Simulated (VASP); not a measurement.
# SbSCl in VASP: further runs

The runs below take SbSCl through single point, with PBE.

Program: VASP 6.6.1. These are calculated values, not measurements. Logs are shortened: lines on timing, memory, paths and dates and some standing lists are left out, and cuts for length are marked.

## 1. The cell of the first run

The cell holds a slab with vacuum, 3 atoms: a = 3.917 Å, b = 3.917 Å, c = 29.606 Å, α = 90.00°, β = 90.00°, γ = 120.00°.

## 2. Single point, PBE

File INCAR:

```
SYSTEM = SbSCl
PREC     = Accurate       ! precision mode
ENCUT    = 400            ! plane-wave cutoff, eV
EDIFF    = 1E-6           ! SCF threshold, eV
ISMEAR   = 0              ! smearing method
SIGMA    = 0.01           ! smearing width, eV
LREAL    = .False.        ! projectors in reciprocal space
LASPH    = .True.         ! aspherical terms in the spheres
NELM     = 120            ! most SCF steps
ALGO     = Normal         ! electronic algorithm
ISIF     = 2              ! what is computed and relaxed
LWAVE    = .False.        ! write WAVECAR
LCHARG   = .True.         ! write CHGCAR
LDIPOL   = .True.       
IDIPOL   = 3            
DIPOL    = 0.5 0.5 0.304
GGA      = PE             ! functional
LELF     = .True.         ! ELF
LVHAR    = .True.       
LVACPOTAV= .True.       
NBANDS   = 16             ! bands
GGA_COMPAT= .False.      
NELMDL   = -8
```

File KPOINTS:

```
regular mesh
0
Gamma
  6 6 1
  0 0 0
```

File POSCAR:

```
SbSCl
1.0
    3.9165272538      0.0000000000      0.0000000000
   -1.9582636269      3.3918120964      0.0000000000
    0.0000000000      0.0000000000     29.6064294736
Sb S Cl
1 1 1
Direct
    0.0000000000      0.0000000000      0.3078146204
    0.3333333333      0.6666666667      0.3553038433
    0.6666666667      0.3333333333      0.2488456089
```

Potentials or basis: VASP PAW PBE potentials, release 64 (Sb, S, Cl).

Run with:

```console
$ cat potpaw_PBE.64/Sb/POTCAR potpaw_PBE.64/S/POTCAR potpaw_PBE.64/Cl/POTCAR > POTCAR
$ mpirun -np 1 vasp_std > vasp.out
```

OUTCAR:

```text
SYSTEM = SbSCl
   PREC = Accurate
   ENCUT = 400
   EDIFF = 1E-6
   ISMEAR = 0
   LREAL = .False.
   LASPH = .True.
   NELM = 120
   ISIF = 2
   GGA = PE
   NELMDL = -8

 ion  position               nearest neighbor table
   1  0.000  0.000  0.308-   2 2.66   2 2.66   2 2.66   3 2.86   3 2.86   3 2.86
   2  0.333  0.667  0.355-   1 2.66   1 2.66   1 2.66
   3  0.667  0.333  0.249-   1 2.86   1 2.86   1 2.86

  LATTYP: Found a hexagonal cell.
 ALAT       =     3.9165272538
 C/A-ratio  =     7.5593574499

  Lattice vectors:

 A1 = (   3.9165272538,   0.0000000000,   0.0000000000)
 A2 = (  -1.9582636269,   3.3918120964,   0.0000000000)
 A3 = (   0.0000000000,   0.0000000000,  29.6064294736)

Analysis of symmetry for initial positions (statically):
=====================================================================
 Subroutine PRICEL returns:
 Original cell was already a primitive cell.

 Routine SETGRP: Setting up the symmetry group for a
 hexagonal supercell.

 Subroutine GETGRP returns: Found  6 space group operations
 (whereof  6 operations were pure point group operations)
 out of a pool of 24 trial point group operations.

The static configuration has the point symmetry C_3v.

Analysis of symmetry for dynamics (positions and initial velocities):
=====================================================================
 Subroutine PRICEL returns:
 Original cell was already a primitive cell.

 Routine SETGRP: Setting up the symmetry group for a
 hexagonal supercell.

 Subroutine GETGRP returns: Found  6 space group operations
 (whereof  6 operations were pure point group operations)
 out of a pool of 24 trial point group operations.

The dynamic configuration has the point symmetry C_3v.

 Subroutine INISYM returns: Found  6 space group operations
 (whereof  6 operations are pure point group operations),
 and found     1 'primitive' translations

----------------------------------------------------------------------------------------

                                     Primitive cell

  volume of cell :     393.2955

  direct lattice vectors                    reciprocal lattice vectors
     3.916527254  0.000000000  0.000000000     0.255328237  0.147413827  0.000000000
    -1.958263627  3.391812096  0.000000000     0.000000000  0.294827653  0.000000000
     0.000000000  0.000000000 29.606429474     0.000000000  0.000000000  0.033776447

[... 69 lines left out ...]
   EDIFFG = 0.1E-04   stopping-criterion for IOM
   NSW    =      0    number of steps for IOM
   IBRION =     -1    ionic relax: 0-MD 1-quasi-New 2-CG
   NFREE  =      0    steps in history (QN), initial steepest desc. (CG)
   ISIF   =      2    stress and relaxation
   ISYM   =      2    0-nonsym 1-usesym 2-fastsym
   POTIM  = 0.5000    time-step for ionic-motion
   TEBEG  =    0.0;   TEEND  =   0.0 temperature during run
   PSTRESS=    0.0 pullay stress
   NELECT =      18.0000    total number of electrons
   NUPDOWN=      -1.0000    fix difference up-down
   EMIN   =  10.00;   EMAX   =-10.00  energy-range for DOS
   EFERMI =   0.00;   METHOD = LEGACY
   ISMEAR =     0;   SIGMA  =   0.01  broadening in eV -4-tet -1-fermi 0-gaus
   EFERMI_NEDOS =   21; number of points for ismear=-14 and -15
   IALGO  =     38    algorithm
   IMIX   =      4    mixing-type and parameters
     AMIX     =   0.40;   BMIX     =  1.00
     AMIX_MAG =   1.60;   BMIX_MAG =  1.00
  volume/ion in A,a.u.               =     131.10       884.70
  Fermi-wavevector in a.u.,A,eV,Ry     =   0.585589  1.106602  4.665630  0.342914
  Thomas-Fermi vector in A             =   1.631737
   LORBIT       =      0    0 simple, 1 ext, 2 COOP (PROOUT), +10 PAW based schemes
   GGA     = PE    functional components
   LHFCALC =     F    Hartree Fock is set to
   AEXX    =    0.0000 exact exchange contribution
   IVDW    =     0    specifies the selected vdW correction
   LEPSILON=     F    determine dielectric tensor
   LRPA    =     F    only Hartree local field effects (RPA)
 non-spin polarized calculation
 Gauss-broadening in eV      SIGMA  =   0.01
  energy-cutoff  :      400.00
  volume of cell :      393.30
 maximum number of plane-waves:      7203
 NGX is ok and might be reduce to    28
   NGX = 13   NGY = 13   NGZ = 97

 number of electron      18.0000000 magnetization

 dipolmoment           0.000000      0.000000     -0.034616 electrons x Angstroem

 Free energy of the ion-electron system (eV)
  ---------------------------------------------------
  ext. energy  EPLUGINS =         0.00000000
  ---------------------------------------------------
  free energy    TOTEN  =       -11.57248729 eV

  energy without entropy =      -11.57248729  energy(sigma->0) =      -11.57248729

 E-fermi :  -4.3827     XC(G=0):  -2.1175

 val. band max:       -4.4592950824   @ k =   0.1667   0.0000   0.0000
 cond. band min:      -3.0092922486   @ k =   0.0000   0.0000   0.0000
 fundamental gap:      1.4500028338
 Fermi energy:        -4.3826935198

 k-point     1 :       0.0000    0.0000    0.0000
  band No.  band energies     occupation
      1     -19.1897      2.00000
      2     -17.4054      2.00000
      3     -11.6492      2.00000
      4      -6.6038      2.00000
      5      -6.5198      2.00000
      6      -6.5198      2.00000
[... 110 lines left out ...]
      3     -13.3231      2.00000
      4      -8.9650      2.00000
      5      -8.2830      2.00000
      6      -8.2108      2.00000
[... 8 lines left out ...]
     15       3.7736      0.00000
     16       4.6190      0.00000

------------------------ aborting loop because EDIFF is reached ----------------------------------------

  FORCE on cell =-STRESS in cart. coord.  units (eV):
  Direction    XX          YY          ZZ          XY          YZ          ZX
  --------------------------------------------------------------------------------------
  -------------------------------------------------------------------------------------
  Total        0.4779673      0.4779673      0.3102129     -0.0000000      0.0000000      0.0000000
  in kB        1.9471070      1.9471070      1.2637219     -0.0000000      0.0000000      0.0000000
  external PRESSURE =       1.7193120 kB  Pullay stress =       0.0000000 kB

 VOLUME and BASIS-vectors are now :
 -----------------------------------------------------------------------------
  energy-cutoff  :      400.00
  volume of cell :      393.30
      direct lattice vectors                 reciprocal lattice vectors
     3.916527254  0.000000000  0.000000000     0.255328237  0.147413827  0.000000000
    -1.958263627  3.391812096  0.000000000     0.000000000  0.294827653  0.000000000
     0.000000000  0.000000000 29.606429474     0.000000000  0.000000000  0.033776447

 POSITION                                       TOTAL-FORCE (eV/Angst)
 -----------------------------------------------------------------------------------
      0.00000      0.00000      9.11329         0.000000     -0.000000     -0.110149
     -0.00000      2.26121     10.51928         0.000000      0.000000      0.165302
      1.95826      1.13060      7.36743        -0.000000     -0.000000     -0.055153
 -----------------------------------------------------------------------------------
    total drift:                                0.000000     -0.000000     -0.000339

  FREE ENERGIE OF THE ION-ELECTRON SYSTEM (eV)
  ---------------------------------------------------
  free  energy   TOTEN  =       -11.5724872938 eV

  energy  without entropy=      -11.5724872938  energy(sigma->0) =      -11.57248729

 vacuum level on the upper side and lower side of the slab         1.758         2.229
```

stdout:

```text
POSCAR found type information on POSCAR SbS Cl
 POSCAR found :  3 types and       3 ions
 scaLAPACK will be used
 LDA part: xc-table for (Slater+PW92), standard interpolation
 POSCAR, INCAR and KPOINTS ok, starting setup
 FFT: planning ... GRIDC
 FFT: planning ... GRID_SOFT
 FFT: planning ... GRID
 WAVECAR not read
 entering main loop
 -----------------------------------------------------------------------------
|                                                                             |
|           W    W    AA    RRRRR   N    N  II  N    N   GGGG   !!!           |
|           W    W   A  A   R    R  NN   N  II  NN   N  G    G  !!!           |
|           W    W  A    A  R    R  N N  N  II  N N  N  G       !!!           |
|           W WW W  AAAAAA  RRRRR   N  N N  II  N  N N  G  GGG   !            |
|           WW  WW  A    A  R   R   N   NN  II  N   NN  G    G                |
|           W    W  A    A  R    R  N    N  II  N    N   GGGG   !!!           |
|                                                                             |
|     Did not find any points to average over, which means that no vacuum     |
|     field-free region was found. Please increase the size of  your cell     |
|     in the dimension of the dipole correction to obtain accurate            |
|     workfunction values.                                                    |
|                                                                             |
 -----------------------------------------------------------------------------
```

It took 76 s on 1 thread of Intel Xeon 8481C, shared host; peak memory 0.4 GiB.

Results:

| Property | Result |
| --- | --- |
| Free energy | -11.5725 eV |
| Largest force | 0.165 eV/Å |
| Band gap on the k mesh | 1.45 eV (least direct gap 1.86 eV) |

Forces in eV/Å, atoms in the order of the input:
```
Sb   0.000  0.000 -0.110
S    0.000  0.000  0.165
Cl   0.000  0.000 -0.055
```

Levels at points of the mesh, in eV from the valence-band top:
```
           k point  band 7  band 8  band 9  band 10  band 11  band 12
(0.00, 0.00, 0.00)   -1.52   -1.52   -0.41     1.45     2.80     2.80
(0.50, 0.00, 0.00)   -1.76   -1.76   -0.77     2.41     3.89     4.17
```

Caveat: spin-orbit coupling is left out, which moves the levels of the heavy elements.

## 3. Single point, PBE, non-collinear spin, zero start, spin-orbit coupling

File INCAR:

```
PREC = Accurate
ENCUT = 400
EDIFF = 1E-6
ISMEAR = 0
SIGMA = 0.01
LREAL = False
LASPH = True
NELM = 200
ALGO = Normal
ISIF = 2
LWAVE = False
LCHARG = True
MAGMOM = 0 0 0 0 0 0 0 0 0
LORBIT = 11
LSORBIT = True
GGA_COMPAT = False
LORBMOM = True
LDIPOL = True
IDIPOL = 3
DIPOL = 0.5 0.5 0.304
GGA = PE
LVHAR = True
LVACPOTAV = True
NBANDS = 31
NELMDL = -8
```

File KPOINTS:

```
Automatic mesh
0
Gamma
  6 6 1
```

POSCAR is that of step 2.

Potentials or basis: VASP PAW PBE potentials, release 64 (Sb, S, Cl).

Run with:

```console
$ cat potpaw_PBE.64/Sb/POTCAR potpaw_PBE.64/S/POTCAR potpaw_PBE.64/Cl/POTCAR > POTCAR
$ mpirun -np 1 vasp_ncl > vasp.out
```

Wall time 8 min (1 thread of Intel Xeon 8481C, shared host); peak memory 1 GiB.

Results (log left out):

```yaml
Free_energy: -11.6191 eV
Largest_force: 0.174 eV/Å
Net_moment: 0.00 μB per cell
Valence_electrons_inside_the_program's_atomic_spheres: Sb 2.24; S 3.66; Cl 5.08
```

Forces in eV/Å, atoms in the order of the input:
```
Sb   0.000  0.000 -0.116
S    0.000  0.000  0.174
Cl   0.000  0.000 -0.059
```

Moments on the atoms (μB; x, y, z):
```
Sb  0.00 0.00 0.00
S   0.00 0.00 0.00
Cl  0.00 0.00 0.00
```
